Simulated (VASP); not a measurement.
# Mg16HO16 (a cell with a defect) in VASP: further runs

The runs below take Mg16HO16 (a cell with a defect) through single point, with PBE, PBEsol, r2SCAN, LDA.

Program: VASP 6.6.1. These are calculated values, not measurements. Logs are shortened: lines on timing, memory, paths and dates and some standing lists are left out, and cuts for length are marked.

### Step 1. The cell of the first run

The cell holds a defect, 33 atoms: a = 7.369 Å, b = 7.369 Å, c = 7.369 Å, α = 109.47°, β = 109.47°, γ = 109.47°.

### Step 2. Single point, PBE

The input, INCAR:

```
SYSTEM = Mg16HO16
ALGO = Normal ; EDIFF = 1E-6
ENCUT = 520 ; GGA = PE
GGA_COMPAT = .FALSE. ; ISIF = 2
ISMEAR = -1 ; LASPH = .TRUE.
LCHARG = .FALSE. ; LREAL = Auto
LWAVE = .FALSE. ; NBANDS = 86
NELECT = 128.0 ; NELM = 120
PREC = Accurate ; SIGMA = 0.01
```

The input, KPOINTS:

```
Automatic mesh
0
Gamma
  1 1 1
  0.25 0.25 0.25
```

The input, POSCAR:

```
Mg16HO16
1.0
   -4.2543812300      4.2543812300      4.2543812300
    4.2543812300     -4.2543812300      4.2543812300
    4.2543812300      4.2543812300     -4.2543812300
Mg O H
16 16 1
Direct
    0.0102056270      0.0278502033      0.0269715034
   -0.0026501982      0.2489917237      0.7496857408
   -0.0045672638      0.4940720546      0.4932210957
   -0.0026558934      0.7505329395      0.2481297025
    0.2518930621      0.0069959785      0.7496823699
    0.2469711661      0.2521581368      0.5028793304
    0.2469819341      0.5037343989      0.2513078093
    0.2519018693      0.7505352490      0.0061438290
    0.4937715607     -0.0026771875      0.4980996654
    0.4988923722      0.2520865494      0.2512321665
    0.4937819157      0.4989676385     -0.0035043958
    0.4989636783      0.7505364291      0.7496830522
    0.7453547749      0.0021061338      0.2480650256
    0.7453518587      0.2489097409      0.0012637132
    0.7328705812      0.4731692005      0.7496701034
    0.7329341694      0.7505466241      0.4724393689
   -0.0045481653     -0.0006093868      0.4978053621
   -0.0021281154      0.2551033589      0.2542511394
   -0.0045438231      0.4986548003     -0.0014604901
   -0.0022942745      0.7505320032      0.7496751313
    0.2473318725      0.0024149144      0.2504142129
    0.2473268672      0.2512680809      0.0015541990
    0.2456516320      0.5020654463      0.7496883565
    0.2456379857      0.7505303695      0.5012086547
    0.4941220820     -0.0009930869     -0.0018397389
    0.4932909996      0.2459542732      0.7496835669
    0.5064290975      0.5051583729      0.5043211620
    0.4933205393      0.7505347541      0.2451206534
    0.7517939183     -0.0040770220      0.7496879801
    0.7465934992      0.2498009841      0.5008260840
    0.7465982758      0.5016837473      0.2489500069
    0.7518063635      0.7505231126     -0.0049864891
    0.8642368433      0.7504408648      0.7497834342
```

Potentials or basis: VASP PAW PBE potentials, release 64 (Mg, O, H).

The run is started by

```
$ cat potpaw_PBE.64/Mg/POTCAR potpaw_PBE.64/O/POTCAR potpaw_PBE.64/H/POTCAR > POTCAR
$ mpirun -np 1 vasp_std > vasp.out
```

OUTCAR:

```text
SYSTEM = Mg16HO16
   EDIFF = 1E-6
   ENCUT = 520
   GGA = PE
   ISIF = 2
   ISMEAR = -1
   LASPH = .TRUE.
   LREAL = Auto
   NELECT = 128.0
   NELM = 120
   PREC = Accurate

 ion  position               nearest neighbor table
   1  0.010  0.028  0.027-  33 1.95  18 1.99  22 2.07  21 2.07  29 2.15  32 2.15  20 2.31   7 2.86
                             6 2.87  14 2.93  13 2.93  10 2.95   2 3.01   4 3.01  12 3.08   5 3.13
   2  0.997  0.249  0.750-  29 2.12  22 2.13  17 2.13  19 2.13  30 2.13  23 2.13  15 2.95   6 2.99
                            11 2.99   5 2.99   1 3.01  16 3.01   8 3.02   3 3.02  13 3.02   7 3.02
   3  0.995  0.494  0.493-  18 2.04  24 2.12  23 2.12  30 2.13  31 2.13  20 2.17  14 2.96  13 2.96
                             6 2.97   7 2.97  10 2.99   2 3.02   4 3.02  12 3.03   8 3.09   5 3.09
   4  0.997  0.751  0.248-  32 2.12  19 2.13  21 2.13  31 2.13  17 2.13  24 2.13  16 2.95   9 2.99
                             7 2.99   8 2.99  15 3.01   1 3.01   3 3.02   5 3.02  14 3.02   6 3.02
   5  0.252  0.007  0.750-  26 2.04  24 2.12  25 2.12  22 2.13  17 2.13  20 2.17   6 2.96  11 2.96
                            14 2.97   9 2.97   2 2.99  10 3.02   4 3.02  12 3.03   8 3.09   3 3.09
   6  0.247  0.252  0.503-  23 2.12  17 2.12  26 2.12  18 2.13  21 2.14  27 2.17   1 2.87  15 2.93
                             5 2.96   3 2.97  11 2.97   2 2.99  12 3.00  13 3.02   4 3.02   9 3.02
   7  0.247  0.504  0.251-  24 2.12  19 2.12  28 2.12  18 2.13  22 2.14  27 2.17   1 2.86  16 2.93
                             8 2.96   3 2.97   9 2.97   4 2.99  12 3.00  11 3.02   2 3.02  14 3.02
   8  0.252  0.751  0.006-  28 2.04  23 2.12  25 2.12  21 2.13  19 2.13  20 2.17   9 2.96   7 2.96
                            11 2.97  13 2.97   4 2.99   2 3.02  10 3.02  12 3.03   5 3.09   3 3.09
   9  0.494  0.997  0.498-  24 2.12  21 2.12  28 2.12  26 2.13  30 2.14  29 2.17  15 2.86  16 2.93
                             8 2.96   5 2.97   7 2.97   4 2.99  12 3.00  13 3.02  10 3.02   6 3.02
  10  0.499  0.252  0.251-  27 2.12  30 2.13  31 2.13  21 2.13  22 2.13  25 2.13   1 2.95  14 2.99
                            13 2.99   3 2.99  15 3.01  16 3.01   5 3.02   8 3.02  11 3.02   9 3.02
  11  0.494  0.499  0.996-  23 2.12  22 2.12  26 2.12  28 2.13  31 2.14  32 2.17  16 2.87  15 2.93
                             5 2.96   8 2.97   6 2.97   2 2.99  12 3.00   7 3.02  10 3.02  14 3.02
  12  0.499  0.751  0.750-  32 2.12  27 2.12  29 2.12  23 2.13  25 2.14  24 2.14   9 3.00  14 3.00
                             7 3.00   6 3.00  11 3.00  13 3.00   8 3.03   5 3.03   3 3.03  16 3.08
  13  0.745  0.002  0.248-  25 2.12  30 2.12  18 2.12  28 2.13  17 2.14  32 2.17  16 2.87   1 2.93
                             3 2.96   8 2.97  14 2.97  10 2.99  12 3.00   6 3.02   9 3.02   2 3.02
  14  0.745  0.249  0.001-  25 2.12  31 2.12  18 2.12  26 2.13  19 2.14  29 2.17  15 2.86   1 2.93
                             3 2.96   5 2.97  13 2.97  10 2.99  12 3.00   4 3.02  11 3.02   7 3.02
  15  0.733  0.473  0.750-  33 1.95  26 1.99  30 2.07  19 2.07  32 2.15  27 2.15  20 2.31   9 2.86
                            14 2.86   6 2.93  11 2.93   2 2.95  10 3.01   4 3.01  12 3.08   3 3.13
  16  0.733  0.751  0.472-  33 1.95  28 1.99  17 2.07  31 2.07  29 2.15  27 2.15  20 2.31  13 2.87
                            11 2.87   9 2.93   7 2.93   4 2.95   2 3.01  10 3.01  12 3.08   5 3.13
  17  0.995  0.999  0.498-  16 2.07   6 2.12   2 2.13   4 2.13   5 2.13  13 2.14
  18  0.998  0.255  0.254-   1 1.99   3 2.04  14 2.12  13 2.12   6 2.13   7 2.13
  19  0.995  0.499  0.999-  15 2.07   7 2.12   4 2.13   2 2.13   8 2.13  14 2.14
  20  0.998  0.751  0.750-  33 0.98   3 2.17   5 2.17   8 2.17  16 2.31   1 2.31  15 2.31
  21  0.247  0.002  0.250-   1 2.07   9 2.12   4 2.13  10 2.13   8 2.13   6 2.14
  22  0.247  0.251  0.002-   1 2.07  11 2.12   2 2.13  10 2.13   5 2.13   7 2.14
  23  0.246  0.502  0.750-  11 2.12   6 2.12   8 2.12   3 2.12   2 2.13  12 2.13
  24  0.246  0.751  0.501-   9 2.12   7 2.12   3 2.12   5 2.12   4 2.13  12 2.14
  25  0.494  0.999  0.998-  14 2.12  13 2.12   8 2.12   5 2.12  10 2.13  12 2.14
  26  0.493  0.246  0.750-  15 1.99   5 2.04   6 2.12  11 2.12  14 2.13   9 2.13
  27  0.506  0.505  0.504-  12 2.12  10 2.12  16 2.15  15 2.15   6 2.17   7 2.17
  28  0.493  0.751  0.245-  16 1.99   8 2.04   9 2.12   7 2.12  11 2.13  13 2.13
  29  0.752  0.996  0.750-  12 2.12   2 2.12  16 2.15   1 2.15  14 2.17   9 2.17
  30  0.747  0.250  0.501-  15 2.07  13 2.12  10 2.13   2 2.13   3 2.13   9 2.14
  31  0.747  0.502  0.249-  16 2.07  14 2.12  10 2.13   4 2.13   3 2.13  11 2.14
  32  0.752  0.751  0.995-  12 2.12   4 2.12   1 2.15  15 2.15  11 2.17  13 2.17
  33  0.864  0.750  0.750-  20 0.98  15 1.95   1 1.95  16 1.95

  LATTYP: Found a body centered cubic cell.
 ALAT       =     8.5087624600

  Lattice vectors:

 A1 = (  -4.2543812300,   4.2543812300,   4.2543812300)
 A2 = (   4.2543812300,  -4.2543812300,   4.2543812300)
 A3 = (   4.2543812300,   4.2543812300,  -4.2543812300)

Analysis of symmetry for initial positions (statically):
=====================================================================
 Subroutine PRICEL returns:
 Original cell was already a primitive cell.

 Routine SETGRP: Setting up the symmetry group for a
 body centered cubic supercell.

 Subroutine GETGRP returns: Found  1 space group operations
 (whereof  1 operations were pure point group operations)
 out of a pool of 48 trial point group operations.

The static configuration has the point symmetry C_1 .

Analysis of symmetry for dynamics (positions and initial velocities):
=====================================================================
 Subroutine PRICEL returns:
 Original cell was already a primitive cell.

[... 103 lines left out ...]
 Grid dimensions read from file:
 generate k-points for:    1    1    1

 Generating k-lattice:

  Cartesian coordinates                     Fractional coordinates (reciprocal lattice)
     0.000000000  0.117525904  0.117525904     1.000000000  0.000000000  0.000000000
     0.117525904  0.000000000  0.117525904     0.000000000  1.000000000  0.000000000
     0.117525904  0.117525904  0.000000000     0.000000000  0.000000000  1.000000000

  Length of vectors
     0.166206727  0.166206727  0.166206727

  Shift w.r.t. Gamma in fractional coordinates (k-lattice)
     0.250000000  0.250000000  0.250000000

 Subroutine IBZKPT returns following result:
 ===========================================

 Found      1 irreducible k-points:

 Following reciprocal coordinates:
            Coordinates               Weight
  0.250000  0.250000  0.250000      2.000000
   k-points           NKPTS =      1   k-points in BZ     NKDIM =      1   number of bands    NBANDS=     86
   number of dos      NEDOS =    301   number of ions     NIONS =     33
   total plane-waves  NPLWV = 175616
   dimension x,y,z NGX =    56 NGY =   56 NGZ =   56
   dimension x,y,z NGXF=   112 NGYF=  112 NGZF=  112
   ions per type =              16  16   1
   NGX,Y,Z   is equivalent  to a cutoff of  12.63, 12.63, 12.63 a.u.
   NGXF,Y,Z  is equivalent  to a cutoff of  25.27, 25.27, 25.27 a.u.
 SYSTEM =  Mg16HO16
   PREC   = accura    normal or accurate (medium, high low for compatibility)
   ISTART =      0    job   : 0-new  1-cont  2-samecut
   ICHARG =      2    charge: 1-file 2-atom 10-const
   ISPIN  =      1    spin polarized calculation?
   LNONCOLLINEAR =      F non collinear calculations
   LSORBIT =      F    spin-orbit coupling
   LASPH  =      T    aspherical Exc in radial PAW
   ENCUT  =  520.0 eV  38.22 Ry    6.18 a.u.  13.70 13.70 13.70*2*pi/ulx,y,z
   NELM   =    120;   NELMIN=  2; NELMDL= -5     # of ELM steps
   EDIFF  = 0.1E-05   stopping-criterion for ELM
   LREAL  =      T    real-space projection
   EDIFFG = 0.1E-04   stopping-criterion for IOM
   NSW    =      0    number of steps for IOM
   IBRION =     -1    ionic relax: 0-MD 1-quasi-New 2-CG
   NFREE  =      0    steps in history (QN), initial steepest desc. (CG)
   ISIF   =      2    stress and relaxation
   ISYM   =      2    0-nonsym 1-usesym 2-fastsym
   POTIM  = 0.5000    time-step for ionic-motion
   TEBEG  =    0.0;   TEEND  =   0.0 temperature during run
   PSTRESS=    0.0 pullay stress
   NELECT =     128.0000    total number of electrons
   NUPDOWN=      -1.0000    fix difference up-down
   EMIN   =  10.00;   EMAX   =-10.00  energy-range for DOS
   EFERMI =   0.00;   METHOD = LEGACY
   ISMEAR =    -1;   SIGMA  =   0.01  broadening in eV -4-tet -1-fermi 0-gaus
   EFERMI_NEDOS =   21; number of points for ismear=-14 and -15
   IALGO  =     38    algorithm
   IMIX   =      4    mixing-type and parameters
     AMIX     =   0.40;   BMIX     =  1.00
     AMIX_MAG =   1.60;   BMIX_MAG =  1.00
  volume/ion in A,a.u.               =       9.33        62.99
  Fermi-wavevector in a.u.,A,eV,Ry     =   1.221673  2.308628 20.306500  1.492486
  Thomas-Fermi vector in A             =   2.356847
   LORBIT       =      0    0 simple, 1 ext, 2 COOP (PROOUT), +10 PAW based schemes
   GGA     = PE    functional components
   LHFCALC =     F    Hartree Fock is set to
   AEXX    =    0.0000 exact exchange contribution
   IVDW    =     0    specifies the selected vdW correction
   LEPSILON=     F    determine dielectric tensor
   LRPA    =     F    only Hartree local field effects (RPA)
 non-spin polarized calculation
  energy-cutoff  :      520.00
  volume of cell :      308.01
 maximum number of plane-waves:      8280
 NGX is ok and might be reduce to    54

 number of electron     127.9999998 magnetization

 Free energy of the ion-electron system (eV)
  ---------------------------------------------------
  ext. energy  EPLUGINS =         0.00000000
  ---------------------------------------------------
  free energy    TOTEN  =      -197.47049380 eV

  energy without entropy =     -197.47049380  energy(sigma->0) =     -197.47049380

 E-fermi :   3.0297     XC(G=0): -10.9225

 val. band max:        2.7622091699   @ k =   0.2500   0.2500   0.2500
 cond. band min:       9.0628629458   @ k =   0.2500   0.2500   0.2500
 fundamental gap:      6.3006537759
 Fermi energy:         3.0297451145

 k-point     1 :       0.2500    0.2500    0.2500
  band No.  band energies     occupation
      1     -16.6081      2.00000
      2     -13.5358      2.00000
      3     -13.5356      2.00000
      4     -13.5264      2.00000
      5     -13.2071      2.00000
      6     -12.8808      2.00000
[... 68 lines left out ...]
     75      12.5266      0.00000
     76      12.5269      0.00000
 [bands above 76 left out]

------------------------ aborting loop because EDIFF is reached ----------------------------------------

  FORCE on cell =-STRESS in cart. coord.  units (eV):
  Direction    XX          YY          ZZ          XY          YZ          ZX
  --------------------------------------------------------------------------------------
  -------------------------------------------------------------------------------------
  Total       -4.7007669     -4.7055603     -4.7061208      1.7442814     -1.7507159      1.7584733
  in kB      -24.4517583    -24.4766919    -24.4796072      9.0731466     -9.1066168      9.1469682
  external PRESSURE =     -24.4693525 kB  Pullay stress =       0.0000000 kB

 VOLUME and BASIS-vectors are now :
 -----------------------------------------------------------------------------
  energy-cutoff  :      520.00
  volume of cell :      308.01
      direct lattice vectors                 reciprocal lattice vectors
    -4.254381230  4.254381230  4.254381230     0.000000000  0.117525904  0.117525904
     4.254381230 -4.254381230  4.254381230     0.117525904  0.000000000  0.117525904
     4.254381230  4.254381230 -4.254381230     0.117525904  0.117525904  0.000000000

 POSITION                                       TOTAL-FORCE (eV/Angst)
 -----------------------------------------------------------------------------------
      0.18981      0.03968      0.04716         0.024056      0.008482      0.007579
      0.00565      6.37325      2.11296         0.000066     -0.000033      0.002461
     -0.03463      4.23133      4.23857         0.008140      0.001691      0.001587
      0.00561      2.10567      6.38050         0.000256      0.002645     -0.000448
      2.14755      4.23132     -2.08802        -0.001353      0.002067     -0.007191
      2.16151      2.11737     -0.01595        -0.003320      0.000869     -0.001897
[... 25 lines left out ...]
      4.22771      4.23863      2.15832        -0.005402     -0.000311      0.004541
      2.70573      3.67400      3.67959         0.065823     -0.066805     -0.064437
 -----------------------------------------------------------------------------------
    total drift:                               -0.016965      0.009209      0.006714

  FREE ENERGIE OF THE ION-ELECTRON SYSTEM (eV)
  ---------------------------------------------------
  free  energy   TOTEN  =      -197.4704937972 eV

  energy  without entropy=     -197.4704937972  energy(sigma->0) =     -197.47049380
```

It took 1.7 min on 1 thread of Intel Xeon (Emerald Rapids), shared host; peak memory 0.41 GiB.

Results:

| Item | Value |
| --- | --- |
| Free energy | -197.4705 eV |
| Largest force | 0.123 eV/Å |

Forces on the atoms (eV/Å):
```
Mg   0.024  0.008  0.008
Mg   0.000  0.000  0.002
Mg   0.008  0.002  0.002
Mg   0.000  0.003  0.000
Mg  -0.001  0.002 -0.007
Mg  -0.003  0.001 -0.002
Mg  -0.003 -0.001  0.000
Mg  -0.002 -0.008  0.002
Mg   0.000 -0.001  0.002
Mg  -0.003  0.000 -0.001
Mg  -0.001  0.004 -0.002
Mg   0.006 -0.006 -0.007
Mg   0.002  0.003  0.001
Mg   0.001  0.001  0.002
Mg  -0.007  0.008 -0.023
Mg  -0.008 -0.025  0.008
O   -0.001 -0.001 -0.004
O    0.003  0.001  0.002
O   -0.001 -0.006  0.000
O   -0.071  0.071  0.071
O    0.000 -0.005  0.001
O    0.000  0.000 -0.003
O   -0.001  0.001  0.002
O    0.000  0.002  0.001
O   -0.003  0.000  0.000
O   -0.003  0.001 -0.002
O    0.000  0.005  0.006
O    0.000 -0.002  0.002
O   -0.007  0.007 -0.001
O    0.004  0.001  0.001
O    0.006  0.000  0.000
O   -0.005  0.000  0.005
H    0.066 -0.067 -0.064
```

Caveat: the k points lie up to 1.04 Å⁻¹ apart, too coarse for converged energies, forces and pressures; the cell carries a net charge on a neutralising background, which shifts energy and pressure; the cell is charged against a uniform background, so pressure and absolute levels hang on convention.

(Continued in part 2 of 3.)
